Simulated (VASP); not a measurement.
# Ti7C8N7 in VASP: notebook, part 2 of 2

VASP 6.6.1. Earlier steps stand in the parts before.

### Step 3. Single point, PBE

Input file INCAR:

```
SYSTEM = Ti7C8N7
  PREC = Accurate
  ENCUT = 520
  EDIFF = 1E-6
  ISMEAR = -1
  SIGMA = 0.3447
  LREAL = Auto
  LASPH = .TRUE.
  NELM = 80
  ALGO = Normal
  ISIF = 2
  LWAVE = .FALSE.
  LCHARG = .FALSE.
  GGA = PE
  NBANDS = 92
  ISYM = 0
```

Input file KPOINTS:

```
Automatic mesh
0
Gamma
  1 1 1
  0.25 0.25 0.25
```

Input file POSCAR:

```
Ti7C8N7
1.0
    6.0763510000      0.0252470000     -0.0498070000
    0.0252470000      5.7832080000     -0.0553630000
   -0.0498070000     -0.0553630000      6.0055170000
C Ti N
8 7 7
Direct
    0.6375045261      0.2668000288      0.6882599846
    0.9320776689      0.1486972654      0.3860950388
    0.7552173657      0.5985507952      0.8954847150
   -0.1288238406     -0.1589880509     -0.1777429628
    0.2137125718      0.0982319449      1.1102788981
    0.1677089545      0.4305920500      0.5102421569
    0.3367450455      0.2983076542      0.3931870424
    0.9506465935     -0.0734480044      0.2416936882
    1.0221009357      0.4238608628      0.1424148812
    0.1323848942      0.6359486322      0.7769365599
    0.5023512086      0.8814167088      0.9707751189
    0.7592599768      0.7849597053      0.5207500346
    0.1634177430      1.1080125895      0.7061770450
    0.5347305426      0.4242571351      0.1041959372
    0.3419958509      0.7410184205      0.3807963228
    0.7138098120      0.1259752614      0.5311795960
    0.4034864516     -0.1757066463      0.6663970484
    0.2893713793      0.6189393519      1.0742151025
    0.8373610826     -0.0711623307      0.0583294799
    0.4850906498      0.1915231924      0.8247122119
   -0.2324607988      0.4747408436      0.6457400591
    0.3591290067      0.0898350866      0.2519719249
```

Potentials or basis: VASP PAW PBE potentials, release 64 (C, Ti_sv, N).

Launch:

```bash
$ cat potpaw_PBE.64/C/POTCAR potpaw_PBE.64/Ti_sv/POTCAR potpaw_PBE.64/N/POTCAR > POTCAR
$ mpirun -np 1 vasp_std > vasp.out
```

Run time: 2.5 min. Hardware: 1 thread of Intel Xeon 8259CL, shared host; peak memory 0.32 GiB.

The run converged. Its results:

```yaml
Free_energy: -182.7326 eV
Pressure: 13.0 GPa
Largest_force: 9.549 eV/Å
Band_gap_on_the_k_mesh: zero (an odd number of electrons rules out a gap without spin polarisation)
```

Forces in eV/Å, atoms in the order of the input:
```
C    2.953  0.795 -3.819
C   -3.367 -0.922  2.158
C    2.422 -0.506 -2.917
C   -0.570  0.256  5.991
C   -7.208 -0.472 -6.246
C    2.203 -2.741 -2.381
C   -0.061  2.939  1.236
C    2.044  1.449  0.664
Ti   0.082 -1.195  1.225
Ti   1.074 -1.626  0.139
Ti   1.225 -0.024  0.481
Ti  -0.339  0.776 -2.036
Ti   0.361  0.646  0.362
Ti   0.255 -2.595  0.070
Ti  -3.071 -0.562 -1.109
N    2.052 -1.914 -1.868
N   -0.658 -0.349  1.078
N   -0.913  0.635 -1.593
N   -2.608  1.735 -3.274
N    1.037  3.849  0.996
N   -3.087 -0.265  5.518
N    6.173  0.093  5.324
```

Stress tensor (GPa, compression positive):
```
 9.46 -3.10 11.01
-3.10 12.61  5.52
11.01  5.52 16.92
```

Levels at points of the mesh, in eV from the Fermi level:
```tsv
k point	band 74	band 75	band 76	band 77	band 78	band 79
(0.25, 0.25, 0.25)	-0.40	-0.31	-0.08	0.36	0.51	0.72
```

Caveat: the k points lie up to 1.09 Å⁻¹ apart, too coarse for converged energies and pressures of a metal; the atoms stand as in a frame of molecular dynamics; so wide a smearing shifts energies and pressures; an odd number of electrons without spin polarisation forces a metal; a magnetic or distorted state may lie lower.

### Step 4. Single point, PBE

Input file INCAR:

```
PREC     = Accurate       # precision mode
ENCUT    = 520            # plane-wave cutoff, eV
EDIFF    = 1E-7           # SCF threshold, eV
ISMEAR   = -1             # smearing method
SIGMA    = 0.3447         # smearing width, eV
LREAL    = Auto         
LASPH    = True           # aspherical terms in the spheres
NELM     = 80             # most SCF steps
ALGO     = Normal         # electronic algorithm
ISIF     = 2              # what is computed and relaxed
LWAVE    = False          # write WAVECAR
LCHARG   = False          # write CHGCAR
GGA      = PE             # functional
ISYM     = 0            
NBANDS   = 92             # bands
```

KPOINTS is that of step 3.

Input file POSCAR:

```
Ti7C8N7
1.0
    6.0763510000      0.0252470000     -0.0498070000
    0.0252470000      5.7832080000     -0.0553630000
   -0.0498070000     -0.0553630000      6.0055170000
C Ti N
8 7 7
Direct
    0.6758072492      0.4083920930      0.6468313624
    0.9511493381      0.1478407055      0.4990014682
    0.6767080777      0.5891673996      1.2490917724
   -0.1502447974      0.0708737657     -0.1815563020
    0.2118636033      0.0513527273      1.1553821813
    0.1181717176      0.3515471348      0.5923935413
    0.3363456887      0.3970072540      0.5593130254
    1.0488699775     -0.0012508116      0.3323540368
    0.9694262804      0.3491019422      0.2284242215
    0.1874898614      0.6484759028      0.7892922256
    0.5960043263      0.8250199989      0.8962949850
    0.7225472628      0.8367618191      0.4471361177
    0.2195960185      1.1241860743      0.8184354041
    0.5083345598      0.3269641438      0.1392188775
    0.3294238761      0.7354243638      0.3384937407
    0.7587157742      0.2516754203      0.4588190930
    0.3655785897     -0.0618734858      0.6529545868
    0.1792446218      0.5805680341      1.1391739670
    0.8426092657      0.2256066113     -0.0335184967
    0.4911036592      0.3600918468      0.7410895956
   -0.2245413607      0.6163088275      0.7057808635
    0.4645954813     -0.0049473868      0.2018654189
```

Launch:

```bash
$ cat potpaw_PBE.64/C/POTCAR potpaw_PBE.64/Ti_sv/POTCAR potpaw_PBE.64/N/POTCAR > POTCAR
$ mpirun -np 1 vasp_std > vasp.out
```

It took 2.8 min on 1 thread of Intel Xeon 8259CL, shared host; peak memory 0.32 GiB.

It converged, with:

| Item | Value |
| --- | --- |
| Free energy | -184.7975 eV |
| Pressure | 15.8 GPa |
| Largest force | 6.604 eV/Å |
| Band gap on the k mesh | zero (an odd number of electrons rules out a gap without spin polarisation) |

Forces on the atoms (eV/Å):
```
C    5.275  2.070 -1.363
C    5.096  1.295  2.751
C   -0.421  0.820 -1.648
C    0.020 -3.007  0.178
C    0.818 -0.090  1.917
C   -1.584  0.271 -1.206
C    0.498  0.748 -1.728
C   -1.156 -0.757 -0.945
Ti   0.763  2.508 -1.363
Ti  -1.790 -1.043  1.049
Ti   0.611  0.499  2.351
Ti   2.310  2.867  0.497
Ti  -2.386  2.980  2.553
Ti  -0.956 -0.130  0.235
Ti  -0.053 -0.086  2.085
N   -4.994  0.977  1.617
N    3.104 -5.730 -1.069
N   -0.064 -2.196 -4.101
N   -0.689 -0.273 -0.414
N   -3.454  0.370  1.437
N   -0.124 -2.044 -1.300
N   -0.824 -0.049 -1.533
```

Stress tensor (GPa, compression positive):
```
13.81  4.94  6.39
 4.94 20.69  0.03
 6.39  0.03 12.78
```

Levels at points of the mesh, in eV from the Fermi level:
```tsv
k point	band 73	band 74	band 75	band 76	band 77	band 78	band 79	band 80
(0.25, 0.25, 0.25)	-0.77	-0.47	-0.23	-0.02	0.33	0.57	0.73	0.88
```

Caveat: the k points lie up to 1.09 Å⁻¹ apart, too coarse for converged energies and pressures of a metal; the atoms stand as in a frame of molecular dynamics; so wide a smearing shifts energies and pressures; an odd number of electrons without spin polarisation forces a metal; a magnetic or distorted state may lie lower.

### Step 5. Summary

| cell | gap on the mesh (eV) | pressure (GPa) | largest force (eV/Å) |
| --- | --- | --- | --- |
| as given, atomic positions A | none | 7.6 | 5.78 |
| as given, atomic positions B | none | 13.0 | 9.55 |
| as given, atomic positions C | none | 15.8 | 6.60 |

Alike in all rows: task single point; level PBE; potentials or basis VASP PAW PBE potentials, release 64 (C, Ti_sv, N); no spin polarisation; k mesh 1 × 1 × 1, shifted; cutoff (eV) 520; smearing fermi-dirac 0.3447 eV.

Caveats: all runs use coarse meshes; the atoms stand as in a frame of molecular dynamics; so wide a smearing shifts energies and pressures; an odd number of electrons without spin polarisation forces a metal; a magnetic or distorted state may lie lower.

Absolute energies hang on the potentials; compare differences alone.
